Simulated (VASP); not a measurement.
A run of VASP 6.6.1:

INCAR

```
PREC     = Accurate       # precision mode
ENCUT    = 520            # plane-wave cutoff, eV
EDIFF    = 1E-6           # SCF threshold, eV
ISMEAR   = 0              # smearing method
SIGMA    = 0.05           # smearing width, eV
LREAL    = Auto         
LASPH    = True           # aspherical terms in the spheres
NELM     = 150            # most SCF steps
ALGO     = Normal         # electronic algorithm
ISIF     = 2              # what is computed and relaxed
LWAVE    = False          # write WAVECAR
LCHARG   = False          # write CHGCAR
ISPIN    = 2              # spin polarisation
MAGMOM   = 0 0 0 0.2 0 0.2 0 0 0 0 0 0 0 0 0.2 0 0.2 0.2 0 0.2 0 0 0 0 0 0.2 0 0.2 0 0 0 0.2 0 0 0 0 0 0 0 0 0 0 0 0 0 0 0 # initial moments
LORBIT   = 11             # projections on sites
LMAXMIX  = 4              # l up to which the mixer works
GGA      = PE             # functional
NELECT   = 409.0        
NBANDS   = 238            # bands
LUSENCCL = False
```

File KPOINTS:

```
regular mesh
0
Gamma
  2 1 1
```

Contents of POSCAR:

```
Mo16S31
1.0
    6.3200000000     -0.0000010000      0.0000000000
    0.0000000000     10.9465600000      0.0000000000
   -1.5800000000     -0.9122130000     12.3000000000
Mo S
16 31
Direct
    0.0004049198      0.0000912962     -0.0001452661
    0.5005047137      0.0001026965      0.0005468627
    0.2504031057      0.2501023867      0.0005460894
    0.3708997047      0.1224907228      0.5017746979
    0.7506771306      0.2500950283      0.0005216760
    0.8804702448      0.1225352234      0.5017118338
    0.5006165770      0.5002655125      0.0008385671
    0.6242167984      0.3729262167      0.4954480046
    0.0005545697      0.5002355077      0.0008476687
    0.1245217575      0.3710366666      0.4972016303
    0.7506265328      0.7503485585      0.0007720894
    0.8742578787      0.6248109357      0.4962459454
    0.2504755039      0.7503589081      0.0007357699
    0.3741379152      0.6247722093      0.4961920297
    0.1256062649      0.8796213978      0.5021708053
    0.6255636072      0.8780548468      0.5013395019
    0.5933203092      0.0306923456      0.3740375834
    0.3375833843      0.2728300292      0.3707259361
    0.4684141290      0.1562954281      0.8732978935
    0.8479754699      0.2728281526      0.3705109855
    0.9686246961      0.1564655701      0.8729112647
    0.5921719464      0.5307563399      0.3682377574
    0.7185761780      0.4064907804      0.8734095367
    0.0923854086      0.5285386400      0.3697220577
    0.2185668216      0.4064449040      0.8734233135
    0.8468128243      0.7890785597      0.3735605303
    0.9685091263      0.6561869618      0.8734629794
    0.3398372274      0.7890524702      0.3735941126
    0.4685970024      0.6562099048      0.8734754263
    0.2188385166      0.9061447370      0.8729964094
    0.7181636441      0.9060462954      0.8730761760
    0.1573880105      0.0530095401      0.6291260979
    0.6576494909      0.0563013843      0.6288560797
    0.4090900986      0.3007751995      0.6249934296
    0.5326144373      0.1774306753      0.1278359231
    0.9041679266      0.3007195085      0.6249974996
    0.0325336632      0.1767278083      0.1276635108
    0.6559800838      0.5507397736      0.6229118303
    0.7825307490      0.4271689062      0.1279526042
    0.1559914210      0.5510579736      0.6225448821
    0.2825978531      0.4272188439      0.1279420057
    0.9099156285      0.8008569433      0.6267541297
    0.0326153169      0.6777620750      0.1282072388
    0.4041211878      0.8010281560      0.6266445145
    0.5325075429      0.6778096061      0.1281070741
    0.2817336949      0.9281494424      0.1279480541
    0.7833311058      0.9281344112      0.1280146351
```

Potentials or basis: VASP PAW PBE potentials, release 64 (Mo_sv, S).

Command:

```sh
$ cat potpaw_PBE.64/Mo_sv/POTCAR potpaw_PBE.64/S/POTCAR > POTCAR
$ mpirun -np 1 vasp_std > vasp.out
```

Hardware: 1 × NVIDIA H100 80GB with 1 thread of AMD EPYC 7R13 Processor (Zen 3) (shared host).

Problem. How long does it take, and how much memory?

Solution. Wall time 4.4 min on 1 × NVIDIA H100 80GB with 1 thread of AMD EPYC 7R13 Processor (Zen 3), on a shared host, peak memory 2 GiB. Counts: scf iterations 19, k points 2.
